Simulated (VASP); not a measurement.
# TiO (P1) in VASP: a series of runs, part 3 of 3

VASP 6.6.1.

## Step 4: Single point, PBEsol

The input, INCAR:

```
PREC     = Accurate       # precision mode
ENCUT    = 520            # plane-wave cutoff, eV
EDIFF    = 1E-7           # SCF threshold, eV
ISMEAR   = 0              # smearing method
SIGMA    = 0.1            # smearing width, eV
LREAL    = False          # projectors in reciprocal space
LASPH    = True           # aspherical terms in the spheres
NELM     = 60             # most SCF steps
ALGO     = Normal         # electronic algorithm
ISIF     = 2              # what is computed and relaxed
LWAVE    = False          # write WAVECAR
LCHARG   = True           # write CHGCAR
GGA      = PS             # functional
LELF     = True           # ELF
LVHAR    = True         
NBANDS   = 16             # bands
```

The input, KPOINTS:

```
Automatic mesh
0
Gamma
  6 6 6
```

The input, POSCAR:

```
TiO
1.0
    3.0543329017     -0.0506268666      0.0118645954
   -1.5710106034      2.6498467261     -0.0139353822
    0.0126737107     -0.0098713744      3.2778685779
Ti O
1 1
Direct
    0.6620042567      0.2992635663     -0.0324780062
   -0.0537248611     -0.0316539179      0.4519320131
```

Potentials or basis: VASP PAW PBE potentials, release 64 (Ti_sv, O).

Launch:

```console
$ cat potpaw_PBE.64/Ti_sv/POTCAR potpaw_PBE.64/O/POTCAR > POTCAR
$ mpirun -np 1 vasp_std > vasp.out
```

OUTCAR:

```text
PREC = Accurate
   ENCUT = 520
   EDIFF = 1E-7
   ISMEAR = 0
   LREAL = False
   LASPH = True
   NELM = 60
   ISIF = 2
   GGA = PS

 ion  position               nearest neighbor table
   1  0.662  0.299  0.968-   2 2.30   2 2.35   2 2.37
   2  0.946  0.968  0.452-   1 2.30   1 2.35   1 2.37

  LATTYP: Found a triclinic cell.
 ALAT       =     3.0805772483
 B/A-ratio  =     0.9714705136
 C/A-ratio  =     1.0640564019
 COS(alpha) =     0.0013911083
 COS(beta)  =     0.0090857486
 COS(gamma) =     0.4943207438

  Lattice vectors:

 A1 = (  -1.5710106034,   2.6498467261,  -0.0139353822)
 A2 = (   1.4833222983,   2.5992198595,  -0.0020707868)
 A3 = (  -0.0126737107,   0.0098713744,  -3.2778685779)

Analysis of symmetry for initial positions (statically):
=====================================================================
 Subroutine PRICEL returns:
 Original cell was already a primitive cell.

 Routine SETGRP: Setting up the symmetry group for a
 triclinic supercell.

 Subroutine GETGRP returns: Found  1 space group operations
 (whereof  1 operations were pure point group operations)
 out of a pool of  2 trial point group operations.

The static configuration has the point symmetry C_1 .

Analysis of symmetry for dynamics (positions and initial velocities):
=====================================================================
 Subroutine PRICEL returns:
 Original cell was already a primitive cell.

 Routine SETGRP: Setting up the symmetry group for a
 triclinic supercell.

 Subroutine GETGRP returns: Found  1 space group operations
 (whereof  1 operations were pure point group operations)
 out of a pool of  2 trial point group operations.

The dynamic configuration has the point symmetry C_1 .

 Subroutine INISYM returns: Found  1 space group operations
 (whereof  1 operations are pure point group operations),
 and found     1 'primitive' translations

----------------------------------------------------------------------------------------

                                     Primitive cell

  volume of cell :      26.2681

  direct lattice vectors                    reciprocal lattice vectors
     3.054332902 -0.050626867  0.011864595     0.330655717  0.196031734 -0.000688109
    -1.571010603  2.649846726 -0.013935382     0.006313012  0.381129011  0.001123370
     0.012673711 -0.009871374  3.277868578    -0.001170005  0.000910757  0.305083561

  length of vectors
     3.054775495  3.080577248  3.277907943     0.384398384  0.381182947  0.305087164

  position of ions in fractional coordinates (direct lattice)
     0.662004257  0.299263566  0.967521994
     0.946275139  0.968346082  0.451932013

  ion indices of the primitive-cell ions
   primitive index   ion index
                 1           1
                 2           2

----------------------------------------------------------------------------------------

 KPOINTS: Automatic mesh

Automatic generation of k-mesh.
 Grid dimensions read from file:
 generate k-points for:    6    6    6

 Generating k-lattice:

  Cartesian coordinates                     Fractional coordinates (reciprocal lattice)
     0.055109286  0.032671956 -0.000114685     0.166666667 -0.000000000 -0.000000000
     0.001052169  0.063521502  0.000187228     0.000000000  0.166666667  0.000000000
    -0.000195001  0.000151793  0.050847260    -0.000000000 -0.000000000  0.166666667

  Length of vectors
     0.064066397  0.063530491  0.050847861

  Shift w.r.t. Gamma in fractional coordinates (k-lattice)
     0.000000000  0.000000000  0.000000000

 Subroutine IBZKPT returns following result:
 ===========================================

 Found    112 irreducible k-points:

 Following reciprocal coordinates:
            Coordinates               Weight
  0.000000  0.000000  0.000000      1.000000
  0.166667 -0.000000 -0.000000      2.000000
  0.333333  0.000000 -0.000000      2.000000
  0.500000  0.000000 -0.000000      1.000000
 -0.000000  0.166667 -0.000000      2.000000
  0.166667  0.166667 -0.000000      2.000000
[... 16 lines left out ...]
  0.333333 -0.000000  0.166667      2.000000
  0.500000  0.000000  0.166667      2.000000
 [... further k-points ...]
   k-points           NKPTS =    112   k-points in BZ     NKDIM =    112   number of bands    NBANDS=     16
   number of dos      NEDOS =    301   number of ions     NIONS =      2
   total plane-waves  NPLWV =  13824
   dimension x,y,z NGX =    24 NGY =   24 NGZ =   24
   dimension x,y,z NGXF=    48 NGYF=   48 NGZF=   48
   ions per type =               1   1
   NGX,Y,Z   is equivalent  to a cutoff of  13.06, 12.95, 12.17 a.u.
   NGXF,Y,Z  is equivalent  to a cutoff of  26.12, 25.90, 24.34 a.u.
 SYSTEM =  unknown system
   PREC   = accura    normal or accurate (medium, high low for compatibility)
   ISTART =      0    job   : 0-new  1-cont  2-samecut
   ICHARG =      2    charge: 1-file 2-atom 10-const
   ISPIN  =      1    spin polarized calculation?
   LNONCOLLINEAR =      F non collinear calculations
   LSORBIT =      F    spin-orbit coupling
   LASPH  =      T    aspherical Exc in radial PAW
   ENCUT  =  520.0 eV  38.22 Ry    6.18 a.u.   5.68  5.73  6.09*2*pi/ulx,y,z
   NELM   =     60;   NELMIN=  2; NELMDL= -5     # of ELM steps
   EDIFF  = 0.1E-06   stopping-criterion for ELM
   LREAL  =      F    real-space projection
   EDIFFG = 0.1E-05   stopping-criterion for IOM
   NSW    =      0    number of steps for IOM
   IBRION =     -1    ionic relax: 0-MD 1-quasi-New 2-CG
   NFREE  =      0    steps in history (QN), initial steepest desc. (CG)
   ISIF   =      2    stress and relaxation
   ISYM   =      2    0-nonsym 1-usesym 2-fastsym
   POTIM  = 0.5000    time-step for ionic-motion
   TEBEG  =    0.0;   TEEND  =   0.0 temperature during run
   PSTRESS=    0.0 pullay stress
   NELECT =      18.0000    total number of electrons
   NUPDOWN=      -1.0000    fix difference up-down
   EMIN   =  10.00;   EMAX   =-10.00  energy-range for DOS
   EFERMI =   0.00;   METHOD = LEGACY
   ISMEAR =     0;   SIGMA  =   0.10  broadening in eV -4-tet -1-fermi 0-gaus
   EFERMI_NEDOS =   21; number of points for ismear=-14 and -15
   IALGO  =     38    algorithm
   IMIX   =      4    mixing-type and parameters
     AMIX     =   0.40;   BMIX     =  1.00
     AMIX_MAG =   1.60;   BMIX_MAG =  1.00
  volume/ion in A,a.u.               =      13.13        88.63
  Fermi-wavevector in a.u.,A,eV,Ry     =   1.443298  2.727437 28.342402  2.083108
  Thomas-Fermi vector in A             =   2.561721
   LORBIT       =      0    0 simple, 1 ext, 2 COOP (PROOUT), +10 PAW based schemes
   GGA     = PS    functional components
   LHFCALC =     F    Hartree Fock is set to
   AEXX    =    0.0000 exact exchange contribution
   IVDW    =     0    specifies the selected vdW correction
   LEPSILON=     F    determine dielectric tensor
   LRPA    =     F    only Hartree local field effects (RPA)
 non-spin polarized calculation
 Gauss-broadening in eV      SIGMA  =   0.10
  energy-cutoff  :      520.00
  volume of cell :       26.27
 maximum number of plane-waves:       718
   NGX = 11   NGY = 11   NGZ = 13

 number of electron      17.9999996 magnetization

 Free energy of the ion-electron system (eV)
  ---------------------------------------------------
  ext. energy  EPLUGINS =         0.00000000
  ---------------------------------------------------
  free energy    TOTEN  =       -17.36341350 eV

  energy without entropy =      -17.36217911  energy(sigma->0) =      -17.36279631

 E-fermi :   7.1999     XC(G=0): -11.4450

 val. band max:        7.1652394844   @ k =   0.3333   0.3333  -0.0000
 cond. band min:       7.2685123586   @ k =   0.0000   0.0000   0.3333
 fundamental gap:      0.1032728741
 Fermi energy:         7.1999034611

 k-point     1 :       0.0000    0.0000    0.0000
  band No.  band energies     occupation
      1     -50.6025      2.00000
      2     -27.0071      2.00000
      3     -26.6927      2.00000
      4     -26.6547      2.00000
      5     -12.2081      2.00000
      6       2.7929      2.00000
[... 8 lines left out ...]
     15      19.3473      0.00000
     16      20.9348      0.00000
[... 419 lines left out ...]
 k-point    24 :       0.5000    0.0000    0.1667
  band No.  band energies     occupation
      1     -50.5491      2.00000
      2     -27.0113      2.00000
      3     -26.9856      2.00000
      4     -26.7703      2.00000
      5     -11.4467      2.00000
      6       0.7886      2.00000
[... 8 lines left out ...]
     15      15.4805      0.00000
     16      19.7387      0.00000

 [... further k-points ...]

------------------------ aborting loop because EDIFF is reached ----------------------------------------

  FORCE on cell =-STRESS in cart. coord.  units (eV):
  Direction    XX          YY          ZZ          XY          YZ          ZX
  --------------------------------------------------------------------------------------
  -------------------------------------------------------------------------------------
  Total       -5.5477206     -5.3336303     -8.8408791      1.1532277      0.0087664      0.0653096
  in kB     -338.3730671   -325.3150191   -539.2332449     70.3390150      0.5346931      3.9834390
  external PRESSURE =    -400.9737770 kB  Pullay stress =       0.0000000 kB

 VOLUME and BASIS-vectors are now :
 -----------------------------------------------------------------------------
  energy-cutoff  :      520.00
  volume of cell :       26.27
      direct lattice vectors                 reciprocal lattice vectors
     3.054332902 -0.050626867  0.011864595     0.330655717  0.196031734 -0.000688109
    -1.571010603  2.649846726 -0.013935382     0.006313012  0.381129011  0.001123370
     0.012673711 -0.009871374  3.277868578    -0.001170005  0.000910757  0.305083561

 POSITION                                       TOTAL-FORCE (eV/Angst)
 -----------------------------------------------------------------------------------
      1.56410      0.74994      3.17509        -0.339545     -0.013528      0.066371
      1.37468      2.51360      1.47911         0.339545      0.013528     -0.066371
 -----------------------------------------------------------------------------------
    total drift:                                0.000103     -0.000001     -0.000182

  FREE ENERGIE OF THE ION-ELECTRON SYSTEM (eV)
  ---------------------------------------------------
  free  energy   TOTEN  =       -17.3634134987 eV

  energy  without entropy=      -17.3621791119  energy(sigma->0) =      -17.36279631
```

Wall time 15 s (1 thread of Intel Xeon 6975P-C (Granite Rapids), shared host); peak memory 0.16 GiB.

What came out:

```
Free energy            : -17.3634 eV
Pressure               : -40.1 GPa
Largest force          : 0.346 eV/Å
Band gap on the k mesh : 0.10 eV, indirect (least direct gap 0.33 eV)
```

Forces on the atoms (eV/Å):
```
Ti  -0.340 -0.014  0.066
O    0.340  0.014 -0.066
```

Stress tensor (GPa, compression positive):
```
-33.84   7.03   0.40
  7.03 -32.53   0.05
  0.40   0.05 -53.92
```

Caveat: the PAW data sets were made with another functional, which shifts forces and pressure a little. A k mesh can miss the band edges.

## Step 5: Overview

```tsv
k mesh	gap on the mesh (eV)	pressure (GPa)	largest force (eV/Å)
4 × 4 × 4	0.42	-39.8	0.37
6 × 6 × 4	0.15	-40.1	0.35
6 × 6 × 6	0.10	-40.1	0.35
```

Alike in all rows: task single point; level PBEsol; potentials or basis VASP PAW PBE potentials, release 64 (Ti_sv, O); no spin polarisation; cell as given; cutoff (eV) 520; smearing gaussian 0.1 eV.

Caveats: some runs use coarse meshes; the PAW data sets were made with another functional, which shifts forces and pressure a little.

Total energies depend on the potentials used, so only differences within one code and one set of settings carry meaning.
